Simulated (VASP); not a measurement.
## TiTe (zincblende type): relaxation of cell and atoms with PBE

TiTe (zincblende type):

```
Ti Te
1.0
     0.00000    3.21397    3.21397
     3.21397    0.00000    3.21397
     3.21397    3.21397    0.00000
Ti Te
1 1
Direct
  0.00000 0.00000 0.00000
  0.25000 0.25000 0.25000
```

```
Program                : VASP 6.6.1
Task                   : relaxation of cell and atoms
Functional             : PBE
Potentials or basis    : VASP PAW PBE potentials, release 64 (Ti_sv, Te)
Cutoff                 : 600 eV
k mesh                 : 10 × 10 × 10
Occupations            : fermi-dirac, width 0.03 eV
Spin                   : no spin polarisation
Dipole correction      : no
Further INCAR settings : ALGO = Normal; EDIFF = 1e-06; IBRION = 2; EDIFFG = -0.005; NSW = 100; ISIF = 3
```

```json
{"Relaxed volume": "30.52 Å³/atom", "Relaxed cell": "a = 4.419 Å, b = 4.419 Å, c = 4.419 Å, α = 60.00°, β = 60.00°, γ = 60.00°", "Space group after relaxing (to 0.1 Å)": "F-43m (No. 216)", "Energy gained by relaxing": "33.7 meV/atom", "Ionic steps": "19", "Pressure after relaxing": "0.0 GPa", "Band gap on the k mesh": "zero (bands 9 and 10 overlap by 0.21 eV)"}
```

Step by step:
```csv
step,energy change (eV),largest force (eV/Å),pressure (GPa),volume (Å³)
1,0.0000,0.0000,-3.70,66.40
2,-0.0587,0.0000,1.62,59.29
3,-0.0674,0.0000,0.03,61.01
4,-0.0673,0.0000,-0.07,61.12
5,-0.0673,0.0000,-0.06,61.11
6,-0.0673,0.0000,-0.08,61.11
7,-0.0673,0.0000,-0.07,61.11
8,-0.0673,0.0000,-0.07,61.11
9,-0.0673,0.0000,-0.07,61.11
10,-0.0673,0.0000,-0.07,61.11
11,-0.0673,0.0000,-0.07,61.11
12,-0.0673,0.0000,-0.06,61.10
13,-0.0673,0.0000,-0.07,61.10
14,-0.0673,0.0000,-0.06,61.09
15,-0.0674,0.0000,-0.05,61.07
16,-0.0674,0.0000,-0.03,61.04
17,-0.0674,0.0000,0.05,60.97
18,-0.0674,0.0000,0.04,61.02
19,-0.0674,0.0000,0.02,61.03
```

Final structure:
```xyz
2
Lattice="0.0000 3.1249 3.1249 3.1249 0.0000 3.1249 3.1249 3.1249 0.0000" Properties=species:S:1:pos:R:3 pbc="T T T"
Ti    0.0000    0.0000    0.0000
Te    1.5625    1.5625    1.5625
```

Levels at points of the mesh, in eV from the Fermi level:
```
           k point  band 6  band 7  band 8  band 9  band 10  band 11  band 12  band 13
(0.00, 0.00, 0.00)   -3.26   -3.26   -3.26    0.10     0.10     1.54     2.96     2.96
(0.50, 0.00, 0.00)   -5.01   -3.15   -3.15    0.19     0.22     0.22     1.59     1.59
(0.50, 0.50, 0.00)   -4.99   -3.16   -3.16   -0.78     0.13     0.44     0.64     0.64
```

It took 2.5 min on 1 thread of Intel(R) Xeon(R) 6975P-C (Granite Rapids), on a shared host, peak memory 0.24 GiB.

Caveat: spin-orbit coupling is left out, which moves the levels of the heavy elements.
